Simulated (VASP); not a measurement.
# Be2ZnSO3 (P-6m2) in VASP: single point with PBE

Aim: the single point of Be2ZnSO3 with PBE.

Program: VASP 6.6.1. These are calculated values, not measurements. Logs are shortened: lines on timing, memory, paths and dates and some standing lists are left out, and cuts for length are marked.

## Step 1: The cell of the first run

It takes space group P-6m2 (No. 187, hexagonal). Conventional cell: a = 4.574 Å, b = 4.574 Å, c = 4.338 Å, α = 90.00°, β = 90.00°, γ = 120.00°. Within 2.9 Å of Be (site symmetry -6m2) lie 2 Zn at 2.17 Å and 3 S at 2.64 Å and 6 O at 2.73 Å. Within 2.0 Å of Be (site symmetry -6m2) lie 2 O at 1.49 Å. Zn (site symmetry -6m2) has 5 Be at 2.17 to 2.64 Å and 3 O at 2.64 Å within 2.9 Å. S (site symmetry -6m2) has 8 O at 2.17 to 2.73 Å and 3 Be at 2.64 Å within 2.9 Å. O (site symmetry 3m) has 1 O at 1.35 Å and 1 Be at 1.49 Å within 1.8 Å. Within 2.9 Å of O (site symmetry -6m2) lie 2 S at 2.17 Å and 3 Zn at 2.64 Å and 3 Be at 2.64 Å.

The cell was generated, and may not be a known phase.

## Step 2: Single point, PBE

Input file INCAR:

```
SYSTEM = Be2ZnSO3
PREC = Accurate
ENCUT = 600
EDIFF = 1E-6
ISMEAR = 0
SIGMA = 0.2
LREAL = .False.
LASPH = .True.
NELM = 120
ALGO = Normal
ISIF = 2
LWAVE = .False.
LCHARG = .False.
GGA = PE
NBANDS = 29
GGA_COMPAT = .False.
```

Input file KPOINTS:

```
regular mesh
0
Gamma
  4 4 4
  0 0 0
```

Input file POSCAR:

```
Be2ZnSO3
1.0
    4.5742795622     -0.0000000025      0.0000000000
   -2.2871397789      3.9614423061      0.0000000000
    0.0000000000      0.0000000000      4.3375064384
Be Zn S O
2 1 1 3
Direct
    0.3333333333      0.6666666667      0.0000000000
    0.0000000000      0.0000000000      0.5000000000
    0.3333333333      0.6666666667      0.5000000000
    0.6666666667      0.3333333333      0.0000000000
    0.0000000000      0.0000000000      0.1559201841
    0.0000000000      0.0000000000      0.8440798159
    0.6666666667      0.3333333333      0.5000000000
```

Potentials or basis: VASP PAW PBE potentials, release 64 (Be, Zn, S, O).

Command:

```bash
> cat potpaw_PBE.64/Be/POTCAR potpaw_PBE.64/Zn/POTCAR potpaw_PBE.64/S/POTCAR potpaw_PBE.64/O/POTCAR > POTCAR
> mpirun -np 1 vasp_std > vasp.out
```

OUTCAR:

```text
SYSTEM = Be2ZnSO3
   PREC = Accurate
   ENCUT = 600
   EDIFF = 1E-6
   ISMEAR = 0
   LREAL = .False.
   LASPH = .True.
   NELM = 120
   ISIF = 2
   GGA = PE

 ion  position               nearest neighbor table
   1  0.333  0.667  0.000-   3 2.17   3 2.17
   2  0.000  0.000  0.500-   5 1.49   6 1.49   3 2.64   3 2.64   3 2.64
   3  0.333  0.667  0.500-   1 2.17   1 2.17   2 2.64   2 2.64   2 2.64
   4  0.667  0.333  0.000-   7 2.17   7 2.17
   5  0.000  0.000  0.156-   6 1.35   2 1.49
   6  0.000  0.000  0.844-   5 1.35   2 1.49
   7  0.667  0.333  0.500-   4 2.17   4 2.17

  LATTYP: Found a hexagonal cell.
 ALAT       =     4.5742795622
 C/A-ratio  =     0.9482381607

  Lattice vectors:

 A1 = (   4.5742795622,  -0.0000000025,   0.0000000000)
 A2 = (  -2.2871397789,   3.9614423061,   0.0000000000)
 A3 = (   0.0000000000,   0.0000000000,   4.3375064384)

Analysis of symmetry for initial positions (statically):
=====================================================================
 Subroutine PRICEL returns:
 Original cell was already a primitive cell.

 Routine SETGRP: Setting up the symmetry group for a
 hexagonal supercell.

 Subroutine GETGRP returns: Found 12 space group operations
 (whereof 12 operations were pure point group operations)
 out of a pool of 24 trial point group operations.

The static configuration has the point symmetry D_3h.

Analysis of symmetry for dynamics (positions and initial velocities):
=====================================================================
 Subroutine PRICEL returns:
 Original cell was already a primitive cell.

 Routine SETGRP: Setting up the symmetry group for a
 hexagonal supercell.

 Subroutine GETGRP returns: Found 12 space group operations
 (whereof 12 operations were pure point group operations)
 out of a pool of 24 trial point group operations.

The dynamic configuration has the point symmetry D_3h.

 Subroutine INISYM returns: Found 12 space group operations
 (whereof 12 operations are pure point group operations),
 and found     1 'primitive' translations

----------------------------------------------------------------------------------------

[... 88 lines left out ...]
   NELM   =    120;   NELMIN=  2; NELMDL= -5     # of ELM steps
   EDIFF  = 0.1E-05   stopping-criterion for ELM
   LREAL  =      F    real-space projection
   EDIFFG = 0.1E-04   stopping-criterion for IOM
   NSW    =      0    number of steps for IOM
   IBRION =     -1    ionic relax: 0-MD 1-quasi-New 2-CG
   NFREE  =      0    steps in history (QN), initial steepest desc. (CG)
   ISIF   =      2    stress and relaxation
   ISYM   =      2    0-nonsym 1-usesym 2-fastsym
   POTIM  = 0.5000    time-step for ionic-motion
   TEBEG  =    0.0;   TEEND  =   0.0 temperature during run
   PSTRESS=    0.0 pullay stress
   NELECT =      40.0000    total number of electrons
   NUPDOWN=      -1.0000    fix difference up-down
   EMIN   =  10.00;   EMAX   =-10.00  energy-range for DOS
   EFERMI =   0.00;   METHOD = LEGACY
   ISMEAR =     0;   SIGMA  =   0.20  broadening in eV -4-tet -1-fermi 0-gaus
   EFERMI_NEDOS =   21; number of points for ismear=-14 and -15
   IALGO  =     38    algorithm
   IMIX   =      4    mixing-type and parameters
     AMIX     =   0.40;   BMIX     =  1.00
     AMIX_MAG =   1.60;   BMIX_MAG =  1.00
  volume/ion in A,a.u.               =      11.23        75.77
  Fermi-wavevector in a.u.,A,eV,Ry     =   1.307042  2.469951 23.243621  1.708358
  Thomas-Fermi vector in A             =   2.437803
   LORBIT       =      0    0 simple, 1 ext, 2 COOP (PROOUT), +10 PAW based schemes
   GGA     = PE    functional components
   LHFCALC =     F    Hartree Fock is set to
   AEXX    =    0.0000 exact exchange contribution
   IVDW    =     0    specifies the selected vdW correction
   LEPSILON=     F    determine dielectric tensor
   LRPA    =     F    only Hartree local field effects (RPA)
 non-spin polarized calculation
 Gauss-broadening in eV      SIGMA  =   0.20
  energy-cutoff  :      600.00
  volume of cell :       78.60
 maximum number of plane-waves:      2651
 NGX is ok and might be reduce to    40

 number of electron      39.9999991 magnetization

 Free energy of the ion-electron system (eV)
  ---------------------------------------------------
  ext. energy  EPLUGINS =         0.00000000
  ---------------------------------------------------
  free energy    TOTEN  =       -25.85236787 eV

  energy without entropy =      -25.81946012  energy(sigma->0) =      -25.83591400

 E-fermi :   3.8324     XC(G=0): -10.6374

 val. band max:        3.7776360688   @ k =   0.2500   0.2500   0.5000
 cond. band min:       4.0257579967   @ k =   0.2500   0.0000   0.5000
 fundamental gap:      0.2481219279
 Fermi energy:         3.8323604867

 k-point     1 :       0.0000    0.0000    0.0000
  band No.  band energies     occupation
      1     -20.3049      2.00000
      2     -13.4182      2.00000
      3     -13.0245      2.00000
      4      -7.4133      2.00000
      5      -6.0029      2.00000
      6      -3.4061      2.00000
[... 373 lines left out ...]
     28      11.5587      0.00000
     29      14.3846      0.00000

------------------------ aborting loop because EDIFF is reached ----------------------------------------

  FORCE on cell =-STRESS in cart. coord.  units (eV):
  Direction    XX          YY          ZZ          XY          YZ          ZX
  --------------------------------------------------------------------------------------
  -------------------------------------------------------------------------------------
  Total       -0.3074986     -0.3074986      0.1090605     -0.0000000     -0.0000000      0.0000000
  in kB       -6.2681229     -6.2681229      2.2231157     -0.0000000     -0.0000000      0.0000000
  external PRESSURE =      -3.4377100 kB  Pullay stress =       0.0000000 kB

 VOLUME and BASIS-vectors are now :
 -----------------------------------------------------------------------------
  energy-cutoff  :      600.00
  volume of cell :       78.60
      direct lattice vectors                 reciprocal lattice vectors
     4.574279562 -0.000000003  0.000000000     0.218613661  0.126216656  0.000000000
    -2.287139779  3.961442306  0.000000000     0.000000000  0.252433312  0.000000000
     0.000000000  0.000000000  4.337506438     0.000000000  0.000000000  0.230547208

 POSITION                                       TOTAL-FORCE (eV/Angst)
 -----------------------------------------------------------------------------------
      0.00000      2.64096      0.00000        -0.000000      0.000000      0.000000
      0.00000      0.00000      2.16875        -0.000000      0.000000      0.000000
      0.00000      2.64096      2.16875        -0.000000     -0.000000      0.000000
      2.28714      1.32048      0.00000        -0.000000      0.000000      0.000000
      0.00000      0.00000      0.67630        -0.000000      0.000000      0.289864
      0.00000      0.00000      3.66120        -0.000000      0.000000     -0.289864
      2.28714      1.32048      2.16875         0.000000     -0.000000      0.000000
 -----------------------------------------------------------------------------------
    total drift:                               -0.000002      0.000001     -0.000000

  FREE ENERGIE OF THE ION-ELECTRON SYSTEM (eV)
  ---------------------------------------------------
  free  energy   TOTEN  =       -25.8523678748 eV

  energy  without entropy=      -25.8194601191  energy(sigma->0) =      -25.83591400
```

Wall time 72 s (1 thread of Intel Xeon (Emerald Rapids), shared host); peak memory 0.24 GiB.

Results:

```yaml
Free_energy: -25.8524 eV
Pressure: -0.3 GPa
Largest_force: 0.290 eV/Å
Band_gap_on_the_k_mesh: zero (bands 20 and 21 overlap by 0.69 eV)
```

Forces in eV/Å, atoms in the order of the input:
```
Be   0.000  0.000  0.000
Be   0.000  0.000  0.000
Zn   0.000  0.000  0.000
S    0.000  0.000  0.000
O    0.000  0.000  0.290
O    0.000  0.000 -0.290
O    0.000  0.000  0.000
```

Stress tensor (GPa, compression positive):
```
-0.63  0.00  0.00
 0.00 -0.63  0.00
 0.00  0.00  0.22
```

Caveat: the k points lie up to 0.40 Å⁻¹ apart, too coarse for converged energies and pressures of a metal; semilocal functionals underestimate gaps, and a narrow one can read as zero.

The gap in the log of VASP goes by the Fermi energy; the results here count the filled bands.